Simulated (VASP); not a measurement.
Runs of VASP 6.6.1 on Se. The structure is that of space group P3_121 (No. 152), or close to it. The cells are those of the table. 

```tsv
cell	gap on the mesh (eV)	pressure (GPa)	largest force (eV/Å)
a = 4.466, b = 4.466, c = 5.067 Å, angles 90.0, 90.0, 120.0°, 3 atoms	(b)	-3.0	0.32
a = 4.381, b = 4.381, c = 4.970 Å, angles 90.0, 90.0, 120.0°, 3 atoms	(a)	-0.2	0.23
a = 4.337, b = 4.337, c = 4.920 Å, angles 90.0, 90.0, 120.0°, 3 atoms	1.14	(c)	0.56
a = 4.424, b = 4.424, c = 5.019 Å, angles 90.0, 90.0, 120.0°, 3 atoms	1.19	-1.7	0.06
```

Alike in all rows: task single point; level PBEsol; potentials or basis VASP PAW PBE potentials, release 64 (Se); no spin polarisation; k mesh 5 × 5 × 4; cutoff (eV) 500; smearing gaussian 0.01 eV.

**Question.** Fill in the values left out.

**Answer.** (a) 1.17; (b) 1.21; (c) 1.6.

Caveats: the PAW data sets were made with another functional, which shifts forces and pressure a little; the cell stands under tension (at least some runs).

A k mesh can miss the band edges, and the runs leave out spin-orbit coupling on Se.

Cost: 4 timed runs behind this (PBEsol single point; inputs of 3 atoms) took 11 to 23 s of wall time each, on one MPI rank of Intel Xeon 8481C. Launch command: `mpirun -np 1 vasp_std > vasp.out`. The hosts were shared with other jobs.
